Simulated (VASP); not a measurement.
# PdSO in VASP: settings compared, part 2 of 2

VASP 6.6.1. Earlier steps stand in the parts before.

### Step 3. Single point, HSE06

This run uses another cell than the first one.

The input, POSCAR:

```
PdSO
1.0
    3.2654592322      0.0000000000      0.0000000000
   -1.6327296161      2.8279706501      0.0000000000
    0.0000000000      0.0000000000     29.1641312776
Pd O S
1 1 1
Direct
    0.0000000000      0.0000000000      0.3122969444
    0.3333333333      0.6666666667      0.3444100869
    0.6666666667      0.3333333333      0.2690877316
```

The input, INCAR.step1:

```
SYSTEM = PdSO
ALGO = Normal
DIPOL = 0.5 0.5 0.309
EDIFF = 1E-5
ENCUT = 520
GGA = PE
IDIPOL = 3
ISIF = 2
ISMEAR = -1
LASPH = .True.
LDIPOL = .True.
LREAL = .False.
LWAVE = .True.
NBANDS = 18
NELM = 60
PREC = Accurate
SIGMA = 0.02
```

The input, INCAR.step2:

```
SYSTEM = PdSO
ALGO = Normal
DIPOL = 0.5 0.5 0.309
EDIFF = 1E-6
ENCUT = 520
GGA = PE
HFSCREEN = 0.2079
IDIPOL = 3
ISIF = 2
ISMEAR = -1
ISTART = 1
LASPH = .True.
LCHARG = .True.
LDIPOL = .True.
LELF = .True.
LHFCALC = .True.
LREAL = .False.
LVACPOTAV = .True.
LVHAR = .True.
LWAVE = .False.
NBANDS = 18
NELM = 60
PREC = Accurate
PRECFOCK = Normal
SIGMA = 0.02
```

The input, KPOINTS:

```
k-points
0
Gamma
  6 6 1
  0 0 0
```

Potentials or basis: VASP PAW PBE potentials, release 64 (Pd, O, S).

Started as:

```
cat potpaw_PBE.64/Pd/POTCAR potpaw_PBE.64/O/POTCAR potpaw_PBE.64/S/POTCAR > POTCAR
cp INCAR.step1 INCAR
mpirun -np 1 vasp_std > vasp.out
cp INCAR.step2 INCAR
mpirun -np 1 vasp_std > vasp.out
```

OUTCAR:

```text
SYSTEM = PdSO
   EDIFF = 1E-6
   ENCUT = 520
   GGA = PE
   HFSCREEN = 0.2079
   ISIF = 2
   ISMEAR = -1
   ISTART = 1
   LASPH = .True.
   LHFCALC = .True.
   LREAL = .False.
   NELM = 60
   PREC = Accurate
   PRECFOCK = Normal

 ion  position               nearest neighbor table
   1  0.000  0.000  0.312-   2 2.11   2 2.11   2 2.11   3 2.27   3 2.27   3 2.27
   2  0.333  0.667  0.344-   1 2.11   1 2.11   1 2.11
   3  0.667  0.333  0.269-   1 2.27   1 2.27   1 2.27

  LATTYP: Found a hexagonal cell.
 ALAT       =     3.2654592322
 C/A-ratio  =     8.9310964259

  Lattice vectors:

 A1 = (   3.2654592322,   0.0000000000,   0.0000000000)
 A2 = (  -1.6327296161,   2.8279706501,   0.0000000000)
 A3 = (   0.0000000000,   0.0000000000,  29.1641312776)

Analysis of symmetry for initial positions (statically):
=====================================================================
 Subroutine PRICEL returns:
 Original cell was already a primitive cell.

 Routine SETGRP: Setting up the symmetry group for a
 hexagonal supercell.

 Subroutine GETGRP returns: Found  6 space group operations
 (whereof  6 operations were pure point group operations)
 out of a pool of 24 trial point group operations.

The static configuration has the point symmetry C_3v.

Analysis of symmetry for dynamics (positions and initial velocities):
=====================================================================
 Subroutine PRICEL returns:
 Original cell was already a primitive cell.

 Routine SETGRP: Setting up the symmetry group for a
 hexagonal supercell.

 Subroutine GETGRP returns: Found  6 space group operations
 (whereof  6 operations were pure point group operations)
 out of a pool of 24 trial point group operations.

The dynamic configuration has the point symmetry C_3v.

 Subroutine INISYM returns: Found  6 space group operations
 (whereof  6 operations are pure point group operations),
 and found     1 'primitive' translations

----------------------------------------------------------------------------------------

                                     Primitive cell

  volume of cell :     269.3198

  direct lattice vectors                    reciprocal lattice vectors
     3.265459232  0.000000000  0.000000000     0.306235641  0.176805230  0.000000000
    -1.632729616  2.827970650  0.000000000     0.000000000  0.353610459  0.000000000
     0.000000000  0.000000000 29.164131278     0.000000000  0.000000000  0.034288695

  length of vectors
     3.265459232  3.265459232 29.164131278     0.353610459  0.353610459  0.034288695

  position of ions in fractional coordinates (direct lattice)
     0.000000000  0.000000000  0.312296944
     0.333333333  0.666666667  0.344410087
     0.666666667  0.333333333  0.269087732

  ion indices of the primitive-cell ions
   primitive index   ion index
                 1           1
                 2           2
                 3           3

----------------------------------------------------------------------------------------

 KPOINTS: k-points

Automatic generation of k-mesh.
 Grid dimensions read from file:
 generate k-points for:    6    6    1
[... 27 lines left out ...]
  0.333333  0.333333  0.000000      2.000000
   k-points           NKPTS =      7   k-points in BZ     NKDIM =     36   number of bands    NBANDS=     18
   number of dos      NEDOS =    301   number of ions     NIONS =      3
   total plane-waves  NPLWV = 129024
   dimension x,y,z NGX =    24 NGY =   24 NGZ =  224
   dimension x,y,z NGXF=    48 NGYF=   48 NGZF=  448
   ions per type =               1   1   1
   NGX,Y,Z   is equivalent  to a cutoff of  12.22, 12.22, 12.77 a.u.
   NGXF,Y,Z  is equivalent  to a cutoff of  24.44, 24.44, 25.54 a.u.
 SYSTEM =  PdSO
   PREC   = accura    normal or accurate (medium, high low for compatibility)
   ISTART =      1    job   : 0-new  1-cont  2-samecut
   ICHARG =      0    charge: 1-file 2-atom 10-const
   ISPIN  =      1    spin polarized calculation?
   LNONCOLLINEAR =      F non collinear calculations
   LSORBIT =      F    spin-orbit coupling
   LASPH  =      T    aspherical Exc in radial PAW
   ENCUT  =  520.0 eV  38.22 Ry    6.18 a.u.   6.07  6.07 54.23*2*pi/ulx,y,z
   NELM   =     60;   NELMIN=  2; NELMDL=  0     # of ELM steps
   EDIFF  = 0.1E-05   stopping-criterion for ELM
   LREAL  =      F    real-space projection
   EDIFFG = 0.1E-04   stopping-criterion for IOM
   NSW    =      0    number of steps for IOM
   IBRION =     -1    ionic relax: 0-MD 1-quasi-New 2-CG
   NFREE  =      0    steps in history (QN), initial steepest desc. (CG)
   ISIF   =      2    stress and relaxation
   ISYM   =      3    0-nonsym 1-usesym 2-fastsym
   POTIM  = 0.5000    time-step for ionic-motion
   TEBEG  =    0.0;   TEEND  =   0.0 temperature during run
   PSTRESS=    0.0 pullay stress
   NELECT =      22.0000    total number of electrons
   NUPDOWN=      -1.0000    fix difference up-down
   EMIN   =  10.00;   EMAX   =-10.00  energy-range for DOS
   EFERMI =   0.00;   METHOD = LEGACY
   ISMEAR =    -1;   SIGMA  =   0.02  broadening in eV -4-tet -1-fermi 0-gaus
   EFERMI_NEDOS =   21; number of points for ismear=-14 and -15
   IALGO  =     38    algorithm
   IMIX   =      1    mixing-type and parameters
     AMIX     =   0.40;   BMIX     =  1.00
     AMIX_MAG =   1.60;   BMIX_MAG =  1.00
  volume/ion in A,a.u.               =      89.77       605.82
  Fermi-wavevector in a.u.,A,eV,Ry     =   0.710329  1.342328  6.865058  0.504568
  Thomas-Fermi vector in A             =   1.797147
   LORBIT       =      0    0 simple, 1 ext, 2 COOP (PROOUT), +10 PAW based schemes
   GGA     = PE    functional components
   LHFCALC =     T    Hartree Fock is set to
   PRECFOCK=normal    Normal, Fast or Accurate (Low or Medium for compatibility)
   ENCUT4O =  -1.0   cutoff for four orbital integrals eV
   NKREDX  =     1    reduce k-point grid by
   NKREDY  =     1    reduce k-point grid by
   NKREDZ  =     1    reduce k-point grid by
   AEXX    =    0.2500 exact exchange contribution
   HFSCREEN=    0.2079 screening length (either q_TF or 0.3 A-1)
   HFSCREENC=   0.2079 screening length for correlation (either q_TF or 0.3 A-1)
   ENCUTFOCK=  -1.0 apply spherical cutoff to Coloumb kernel
   IVDW    =     0    specifies the selected vdW correction
   LEPSILON=     F    determine dielectric tensor
   LRPA    =     F    only Hartree local field effects (RPA)
 non-spin polarized calculation
  energy-cutoff  :      520.00
  volume of cell :      269.32
 maximum number of plane-waves:      7296
  NGX = 20; NGY = 20; NGZ =180

 number of electron      22.0000007 magnetization

 dipolmoment           0.000000      0.000000      0.111712 electrons x Angstroem

 Free energy of the ion-electron system (eV)
  ---------------------------------------------------
  ext. energy  EPLUGINS =         0.00000000
  ---------------------------------------------------
  free energy    TOTEN  =       -18.48128504 eV

  energy without entropy =      -18.48128504  energy(sigma->0) =      -18.48128504

 E-fermi :  -5.3552     XC(G=0):  -1.8735

 val. band max:       -5.8247338608   @ k =   0.1667   0.1667   0.0000
 cond. band min:      -4.0189490043   @ k =   0.3333   0.3333   0.0000
 fundamental gap:      1.8057848565
 Fermi energy:        -5.3552295963

 k-point     1 :       0.0000    0.0000    0.0000
  band No.  band energies     occupation
      1     -24.5936      2.00000
      2     -20.4800      2.00000
      3     -12.0654      2.00000
      4     -12.0654      2.00000
      5     -11.9569      2.00000
      6      -9.5583      2.00000
[... 124 lines left out ...]
      5     -10.8692      2.00000
      6     -10.0060      2.00000
[... 10 lines left out ...]
     17       6.6741      0.00000
     18       6.7504      0.00000

------------------------ aborting loop because EDIFF is reached ----------------------------------------

  FORCE on cell =-STRESS in cart. coord.  units (eV):
  Direction    XX          YY          ZZ          XY          YZ          ZX
  --------------------------------------------------------------------------------------
  -------------------------------------------------------------------------------------
  Total        0.0192724      0.0192724     -0.0360534      0.0000000      0.0000000      0.0000000
  in kB        0.1146514      0.1146514     -0.2144810      0.0000000      0.0000000      0.0000000
  external PRESSURE =       0.0049406 kB  Pullay stress =       0.0000000 kB

 VOLUME and BASIS-vectors are now :
 -----------------------------------------------------------------------------
  energy-cutoff  :      520.00
  volume of cell :      269.32
      direct lattice vectors                 reciprocal lattice vectors
     3.265459232  0.000000000  0.000000000     0.306235641  0.176805230  0.000000000
    -1.632729616  2.827970650  0.000000000     0.000000000  0.353610459  0.000000000
     0.000000000  0.000000000 29.164131278     0.000000000  0.000000000  0.034288695

 POSITION                                       TOTAL-FORCE (eV/Angst)
 -----------------------------------------------------------------------------------
      0.00000      0.00000      9.10787         0.000000      0.000000     -0.047156
     -0.00000      1.88531     10.04442         0.000000     -0.000000      0.031762
      1.63273      0.94266      7.84771        -0.000000     -0.000000      0.015394
 -----------------------------------------------------------------------------------
    total drift:                                0.000001     -0.000000      0.001061

  FREE ENERGIE OF THE ION-ELECTRON SYSTEM (eV)
  ---------------------------------------------------
  free  energy   TOTEN  =       -18.4812850358 eV

  energy  without entropy=      -18.4812850358  energy(sigma->0) =      -18.48128504

 vacuum level on the upper side and lower side of the slab         3.080         0.848
```

Wall time 45 min (1 thread of Intel Xeon Platinum 8259CL at 2.50GHz (Skylake/Cascade Lake), shared host); peak memory 0.53 GiB.

Results:

* Free energy: -18.4813 eV
* Largest force: 0.047 eV/Å
* Band gap on the k mesh: 1.81 eV (least direct gap 2.63 eV)

Forces in eV/Å, atoms in the order of the input:
```
Pd   0.000  0.000 -0.047
O    0.000  0.000  0.032
S    0.000  0.000  0.015
```

Caveat: the PAW data sets were made with another functional, which shifts forces and pressure a little.
